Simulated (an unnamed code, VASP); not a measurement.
Two plane-wave programs on InAs

File INCAR:

```
PREC = Accurate
ENCUT = 400
EDIFF = 1E-6
ISMEAR = 0
SIGMA = 0.01
LREAL = F
LASPH = T
NELM = 120
ALGO = Normal
ISIF = 2
LWAVE = F
LCHARG = T
LDIPOL = T
IDIPOL = 3
DIPOL = 0.5 0.5 0.500
GGA = PE
IVDW = 12
LELF = T
LVHAR = T
LVACPOTAV = T
NBANDS = 16
GGA_COMPAT = F
NELMDL = -8
```

Contents of KPOINTS:

```
regular mesh
0
Gamma
  9 9 1
```

Contents of POSCAR:

```
InAs
1.0
    4.3420000000      0.0000000000      0.0000000000
   -2.1710000000      3.7602823032      0.0000000000
    0.0000000000      0.0000000000     28.0000000000
In As
1 1
Direct
    0.3333333333      0.6666666667      0.5153750000
    0.6666666667      0.3333333333      0.4846250000
```

Input for the unnamed code:

```yaml
crystal:
  lattice:
    - [4.342, 0.0, 0.0]
    - [-2.171, 3.7602823032, 0.0]
    - [0.0, 0.0, 28.0]
  atoms:
    - { symbol: In, position: [0.3333333333, 0.6666666667, 0.515375] }
    - { symbol: As, position: [0.6666666667, 0.3333333333, 0.484625] }
  periodic: [true, true, false]
basis:
  ecutwfc: 420
kpoints:
  mp_grid: { grid: [9, 9, 1] }
hamiltonian:
  xc: pbe
  pseudopotentials: { kind: paw, paw: { folder: soft_1 } }
  dispersion: d3bj
scf:
  occupations: { method: gaussian, width: 0.01 }
output:
  forces: true
  stress: true
  eigenvalues: true
```

Alike in both runs: task single point; functional PBE; dispersion D3(BJ); k mesh 9 × 9 × 1; occupations gaussian, width 0.01 eV; no spin polarisation.

```csv
,VASP,unnamed code
version,VASP 6.6.1,unnamed code
potentials or method,"VASP PAW PBE potentials, release 64 (In_d, As), cutoff 400 eV","scalar-relativistic, plane waves, PAW"
valence electrons in the cell,18,28
```

|  | VASP | unnamed code | unnamed code less VASP |
| --- | --- | --- | --- |
| gap on the k mesh at the Fermi level (eV) | 0.94 | 0.94 | +0.006 |
| least direct gap on the mesh (eV) | 0.94 | 0.94 | +0.006 |
| rms of the force components (eV/Å) | 0.333 | 0.336 | +0.0023 |

Atom by atom the forces differ by 0.002 eV/Å (rms over components). VASP's potentials hold 18 valence electrons a cell and the unnamed code's 28, so a difference there can come from the potentials and not from the codes.

Cost of the runs:

|  | unnamed code | VASP |
| --- | --- | --- |
| wall time | 10 s | not given |
| run on | 1 thread | 1 core |
| processor | Intel Xeon Platinum 8488C (Sapphire Rapids) | Intel Xeon 6975P-C (Granite Rapids) |
| launch command | `dft run input.yaml --threads 1 --pin off --max-ram 3072MiB --backend cpu --events-out ev --progress --plain --runs-dir out` | `mpirun -np 1 vasp_std > vasp.out` |

Each run was timed once on a shared host, so it is rough. A run may also have computed things that aren't shown. The unnamed code was a development build.
